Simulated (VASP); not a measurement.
The system is TiCo.

```
Ti Co
1.0
     2.98611    0.00000    0.00000
     0.00000    2.98611    0.00000
     0.00000    0.00000    5.97222
Ti Co
2 2
Direct
  0.00000 0.00000 0.00000
  0.00000 0.00000 0.50000
  0.50000 0.50000 0.25000
  0.50000 0.50000 0.75000
```

Base run:

* Program: VASP 6.6.1
* Functional: PBE
* Potentials or basis: VASP PAW PBE potentials, release 64 (Ti_sv, Co)
* Cutoff: 600 eV
* k mesh: 10 × 10 × 5
* Occupations: fermi-dirac, width 0.05 eV
* Spin: no spin polarisation

Its results: pressure -3.0 GPa.

Question: The run is repeated on the same cell with these changes: spin from no spin polarisation to collinear spin, ferromagnetic start; further incar settings from ALGO = Normal; EDIFF = 1e-06; NBANDS = 29 to ALGO = Normal; EDIFF = 1e-06; NBANDS = 33. What comes out?

Answer: Pressure -0.6 GPa; net moment 1.72 μB per cell; site moments Ti -0.04; Co +0.95 μB.

Of two timed runs behind this (PBE single point; inputs of 4 atoms), the shorter took 2.8 min of wall time and the longer 4.6 min, on one MPI rank of virtual AMD Turin. Launch command: `mpirun -np 1 vasp_std > vasp.out`. The hosts were shared with other jobs.
